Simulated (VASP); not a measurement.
# TaS2 in VASP: notebook

Runs on TaS2. Level: PBE+D3(BJ). Tasks: single point.

Program: VASP 6.6.1. These are calculated values, not measurements. Logs are shortened: lines on timing, memory, paths and dates and some standing lists are left out, and cuts for length are marked.

## Step 1: The cell of the first run

The cell holds a slab with vacuum, 3 atoms: a = 3.143 Å, b = 3.143 Å, c = 32.000 Å, α = 90.00°, β = 90.00°, γ = 120.00°.

## Step 2: Single point, PBE+D3(BJ)

INCAR reads:

```
PREC = Accurate ; ENCUT = 400
EDIFF = 1E-6 ; ISMEAR = 0
SIGMA = 0.1 ; LREAL = False
LASPH = True ; NELM = 120
ALGO = Normal ; ISIF = 2
LWAVE = False ; LCHARG = False
LDIPOL = True ; IDIPOL = 3
DIPOL = 0.5 0.5 0.500 ; GGA = PE
IVDW = 12 ; NBANDS = 18
GGA_COMPAT = False ; NELMDL = -8
```

KPOINTS reads:

```
regular mesh
0
Gamma
  15 15 1
```

POSCAR reads:

```
TaS2
1.0
    3.1430000000      0.0000000000      0.0000000000
   -1.5715000000      2.7219178441      0.0000000000
    0.0000000000      0.0000000000     32.0000000000
Ta S
1 2
Direct
    0.0000000000      0.0000000000      0.5000000000
    0.3333333333      0.6666666667      0.5519531250
    0.6666666667      0.3333333333      0.4480468750
```

Potentials or basis: VASP PAW PBE potentials, release 64 (Ta_pv, S).

Run with:

```console
> cat potpaw_PBE.64/Ta_pv/POTCAR potpaw_PBE.64/S/POTCAR > POTCAR
> mpirun -np 1 vasp_std > vasp.out
```

OUTCAR:

```text
PREC = Accurate
   ENCUT = 400
   EDIFF = 1E-6
   ISMEAR = 0
   LREAL = False
   LASPH = True
   NELM = 120
   ISIF = 2
   GGA = PE
   IVDW = 12
   NELMDL = -8
 IVDW          = 12

 ion  position               nearest neighbor table
   1  0.000  0.000  0.500-   2 2.46   3 2.46   3 2.46   2 2.46   3 2.46   2 2.46
   2  0.333  0.667  0.552-   1 2.46   1 2.46   1 2.46
   3  0.667  0.333  0.448-   1 2.46   1 2.46   1 2.46

  LATTYP: Found a hexagonal cell.
 ALAT       =     3.1430000000
 C/A-ratio  =    10.1813553929

  Lattice vectors:

 A1 = (   3.1430000000,   0.0000000000,   0.0000000000)
 A2 = (  -1.5715000000,   2.7219178441,   0.0000000000)
 A3 = (   0.0000000000,   0.0000000000,  32.0000000000)

Analysis of symmetry for initial positions (statically):
=====================================================================
 Subroutine PRICEL returns:
 Original cell was already a primitive cell.

 Routine SETGRP: Setting up the symmetry group for a
 hexagonal supercell.

 Subroutine GETGRP returns: Found 12 space group operations
 (whereof 12 operations were pure point group operations)
 out of a pool of 24 trial point group operations.

The static configuration has the point symmetry D_3d.

Analysis of symmetry for dynamics (positions and initial velocities):
=====================================================================
 Subroutine PRICEL returns:
 Original cell was already a primitive cell.

 Routine SETGRP: Setting up the symmetry group for a
 hexagonal supercell.

 Subroutine GETGRP returns: Found 12 space group operations
 (whereof 12 operations were pure point group operations)
 out of a pool of 24 trial point group operations.

The dynamic configuration has the point symmetry D_3d.

 Subroutine INISYM returns: Found 12 space group operations
 (whereof 12 operations are pure point group operations),
 and found     1 'primitive' translations

----------------------------------------------------------------------------------------

                                     Primitive cell

  volume of cell :     273.7596

  direct lattice vectors                    reciprocal lattice vectors
     3.143000000  0.000000000  0.000000000     0.318167356  0.183694009  0.000000000
    -1.571500000  2.721917844  0.000000000     0.000000000  0.367388017  0.000000000
     0.000000000  0.000000000 32.000000000     0.000000000  0.000000000  0.031250000

  length of vectors
     3.143000000  3.143000000 32.000000000     0.367388017  0.367388017  0.031250000

  position of ions in fractional coordinates (direct lattice)
     0.000000000  0.000000000  0.500000000
     0.333333333  0.666666667  0.551953125
     0.666666667  0.333333333  0.448046875

  ion indices of the primitive-cell ions
   primitive index   ion index
                 1           1
                 2           2
                 3           3

----------------------------------------------------------------------------------------

 KPOINTS: regular mesh

Automatic generation of k-mesh.
 Grid dimensions read from file:
 generate k-points for:   15   15    1

 Generating k-lattice:

  Cartesian coordinates                     Fractional coordinates (reciprocal lattice)
     0.021211157  0.012246267  0.000000000     0.066666667  0.000000000  0.000000000
     0.000000000  0.024492534  0.000000000     0.000000000  0.066666667  0.000000000
     0.000000000  0.000000000  0.031250000     0.000000000  0.000000000  1.000000000

  Length of vectors
     0.024492534  0.024492534  0.031250000

  Shift w.r.t. Gamma in fractional coordinates (k-lattice)
     0.000000000  0.000000000  0.000000000

 Subroutine IBZKPT returns following result:
 ===========================================

 Found     27 irreducible k-points:

 Following reciprocal coordinates:
            Coordinates               Weight
  0.000000  0.000000  0.000000      1.000000
  0.066667  0.000000  0.000000      6.000000
  0.133333  0.000000  0.000000      6.000000
  0.200000  0.000000  0.000000      6.000000
  0.266667  0.000000  0.000000      6.000000
  0.333333  0.000000  0.000000      6.000000
[... 16 lines left out ...]
  0.333333  0.200000  0.000000     12.000000
  0.400000  0.200000  0.000000      6.000000
 [... further k-points ...]
   k-points           NKPTS =     27   k-points in BZ     NKDIM =     27   number of bands    NBANDS=     18
   number of dos      NEDOS =    301   number of ions     NIONS =      3
   total plane-waves  NPLWV = 120960
   dimension x,y,z NGX =    24 NGY =   24 NGZ =  210
   dimension x,y,z NGXF=    48 NGYF=   48 NGZF=  420
   ions per type =               1   2
   NGX,Y,Z   is equivalent  to a cutoff of  12.69, 12.69, 10.91 a.u.
   NGXF,Y,Z  is equivalent  to a cutoff of  25.39, 25.39, 21.82 a.u.
 SYSTEM =  unknown system
   PREC   = accura    normal or accurate (medium, high low for compatibility)
   ISTART =      0    job   : 0-new  1-cont  2-samecut
   ICHARG =      2    charge: 1-file 2-atom 10-const
   ISPIN  =      1    spin polarized calculation?
   LNONCOLLINEAR =      F non collinear calculations
   LSORBIT =      F    spin-orbit coupling
   LASPH  =      T    aspherical Exc in radial PAW
   ENCUT  =  400.0 eV  29.40 Ry    5.42 a.u.   5.13  5.13 52.18*2*pi/ulx,y,z
   NELM   =    120;   NELMIN=  2; NELMDL= -8     # of ELM steps
   EDIFF  = 0.1E-05   stopping-criterion for ELM
   LREAL  =      F    real-space projection
   EDIFFG = 0.1E-04   stopping-criterion for IOM
   NSW    =      0    number of steps for IOM
   IBRION =     -1    ionic relax: 0-MD 1-quasi-New 2-CG
   NFREE  =      0    steps in history (QN), initial steepest desc. (CG)
   ISIF   =      2    stress and relaxation
   ISYM   =      2    0-nonsym 1-usesym 2-fastsym
   POTIM  = 0.5000    time-step for ionic-motion
   TEBEG  =    0.0;   TEEND  =   0.0 temperature during run
   PSTRESS=    0.0 pullay stress
   NELECT =      23.0000    total number of electrons
   NUPDOWN=      -1.0000    fix difference up-down
   EMIN   =  10.00;   EMAX   =-10.00  energy-range for DOS
   EFERMI =   0.00;   METHOD = LEGACY
   ISMEAR =     0;   SIGMA  =   0.10  broadening in eV -4-tet -1-fermi 0-gaus
   EFERMI_NEDOS =   21; number of points for ismear=-14 and -15
   IALGO  =     38    algorithm
   IMIX   =      4    mixing-type and parameters
     AMIX     =   0.40;   BMIX     =  1.00
     AMIX_MAG =   1.60;   BMIX_MAG =  1.00
  volume/ion in A,a.u.               =      91.25       615.81
  Fermi-wavevector in a.u.,A,eV,Ry     =   0.717014  1.354960  6.994879  0.514109
  Thomas-Fermi vector in A             =   1.805584
   LORBIT       =      0    0 simple, 1 ext, 2 COOP (PROOUT), +10 PAW based schemes
   GGA     = PE    functional components
   LHFCALC =     F    Hartree Fock is set to
   AEXX    =    0.0000 exact exchange contribution
   IVDW    =    12    specifies the selected vdW correction
   LEPSILON=     F    determine dielectric tensor
   LRPA    =     F    only Hartree local field effects (RPA)
 non-spin polarized calculation
 Gauss-broadening in eV      SIGMA  =   0.10
  energy-cutoff  :      400.00
  volume of cell :      273.76
 maximum number of plane-waves:      5003
 NGX is ok and might be reduce to    24
   NGX = 11   NGY = 11   NGZ =105

 number of electron      22.9999997 magnetization

 dipolmoment           0.000000      0.000000     -0.000000 electrons x Angstroem

 Free energy of the ion-electron system (eV)
  ---------------------------------------------------
  ext. energy  EPLUGINS =         0.00000000
  ---------------------------------------------------
  free energy    TOTEN  =       -22.72884296 eV

  energy without entropy =      -22.71642394  energy(sigma->0) =      -22.72263345

 E-fermi :  -3.0562     XC(G=0):  -2.4910

 val. band max:       -3.0672890698   @ k =   0.3333   0.1333   0.0000
 cond. band min:      -3.0414857017   @ k =   0.0667   0.0000   0.0000
 fundamental gap:      0.0258033682
 Fermi energy:        -3.0561692713

 k-point     1 :       0.0000    0.0000    0.0000
  band No.  band energies     occupation
      1     -37.7805      2.00000
      2     -37.6115      2.00000
      3     -37.6115      2.00000
      4     -17.8584      2.00000
      5     -16.5137      2.00000
      6      -9.6066      2.00000
[... 10 lines left out ...]
     17       1.7239      0.00000
     18       1.7547      0.00000

 k-point     2 :       0.0667    0.0000    0.0000
  band No.  band energies     occupation
      1     -37.7760      2.00000
      2     -37.6353      2.00000
      3     -37.6169      2.00000
      4     -17.7776      2.00000
      5     -16.4868      2.00000
      6      -9.5008      2.00000
[... 10 lines left out ...]
     17       1.8373      0.00000
     18       1.8878      0.00000

 k-point     3 :       0.1333    0.0000    0.0000
  band No.  band energies     occupation
      1     -37.7632      2.00000
      2     -37.7020      2.00000
      3     -37.6320      2.00000
      4     -17.5431      2.00000
      5     -16.4089      2.00000
      6      -9.1973      2.00000
[... 10 lines left out ...]
     17       2.1326      0.00000
     18       2.2223      0.00000

 k-point     4 :       0.2000    0.0000    0.0000
  band No.  band energies     occupation
      1     -37.7992      2.00000
      2     -37.7440      2.00000
      3     -37.6542      2.00000
      4     -17.1793      2.00000
      5     -16.2860      2.00000
      6      -8.7532      2.00000
[... 375 lines left out ...]
      4     -15.8211      2.00000
      5     -15.6621      2.00000
      6      -8.6438      2.00000
[... 10 lines left out ...]
     17       4.0085      0.00000
     18       4.5474      0.00000

 k-point    23 :       0.3333    0.2000    0.0000
  band No.  band energies     occupation
      1     -38.0654      2.00000
      2     -37.8386      2.00000
      3     -37.6703      2.00000
      4     -15.7182      2.00000
      5     -15.3427      2.00000
      6      -9.1022      2.00000
[... 10 lines left out ...]
     17       3.8765      0.00000
     18       4.5073      0.00000

 k-point    24 :       0.4000    0.2000    0.0000
  band No.  band energies     occupation
      1     -38.0755      2.00000
      2     -37.8508      2.00000
      3     -37.6666      2.00000
      4     -15.6828      2.00000
      5     -15.2172      2.00000
      6      -9.2748      2.00000
[... 10 lines left out ...]
     17       3.9543      0.00000
     18       4.3370      0.00000

 [... further k-points ...]

------------------------ aborting loop because EDIFF is reached ----------------------------------------

 vacuum level on the upper side and lower side of the slab       (xc-potential included)        -0.006        -0.006

 Edisp (eV)   -0.94974

 E8    (eV) :    -0.4341

  FORCE on cell =-STRESS in cart. coord.  units (eV):
  Direction    XX          YY          ZZ          XY          YZ          ZX
  --------------------------------------------------------------------------------------
  -------------------------------------------------------------------------------------
  Total       4.06911     4.06911    -1.56939    -0.00000     0.00000    -0.00000
  in kB      23.81446    23.81446    -9.18488    -0.00000     0.00000    -0.00000
  external pressure =       12.81 kB  Pullay stress =        0.00 kB

 VOLUME and BASIS-vectors are now :
 -----------------------------------------------------------------------------
  energy-cutoff  :      400.00
  volume of cell :      273.76
      direct lattice vectors                 reciprocal lattice vectors
     3.143000000  0.000000000  0.000000000     0.318167356  0.183694009  0.000000000
    -1.571500000  2.721917844  0.000000000     0.000000000  0.367388017  0.000000000
     0.000000000  0.000000000 32.000000000     0.000000000  0.000000000  0.031250000

 POSITION                                       TOTAL-FORCE (eV/Angst)
 -----------------------------------------------------------------------------------
      0.00000      0.00000     16.00000         0.000000      0.000000      0.000000
     -0.00000      1.81461     17.66250        -0.000000      0.000000     -0.463537
      1.57150      0.90731     14.33750        -0.000000     -0.000000      0.463537
 -----------------------------------------------------------------------------------
    total drift:                               -0.000000     -0.000000      0.000000

  FREE ENERGIE OF THE ION-ELECTRON SYSTEM (eV)
  ---------------------------------------------------
  free  energy   TOTEN  =       -23.6785799745 eV

  energy  without entropy=      -23.6661609468  energy(sigma->0) =      -23.67237046

 vacuum level on the upper side and lower side of the slab         2.184         2.184
```

Run time: 4.3 min. Hardware: 1 thread of Intel Xeon (Emerald Rapids), shared host; peak memory 0.36 GiB.

Results:

```
Free energy                : -23.6786 eV
Largest force              : 0.464 eV/Å
Band gap on the k mesh     : zero (an odd number of electrons rules out a gap without spin polarisation)
Dispersion energy per atom : -0.317 eV
```

Forces on the atoms (eV/Å):
```
Ta   0.000  0.000  0.000
S    0.000  0.000 -0.464
S    0.000  0.000  0.464
```

Caveat: spin-orbit coupling is left out, which moves the levels of the heavy elements; an odd number of electrons without spin polarisation forces a metal; a magnetic or distorted state may lie lower.

[end of part 1 of 2]

The gap in the log of VASP goes by the Fermi energy; the results here count the filled bands.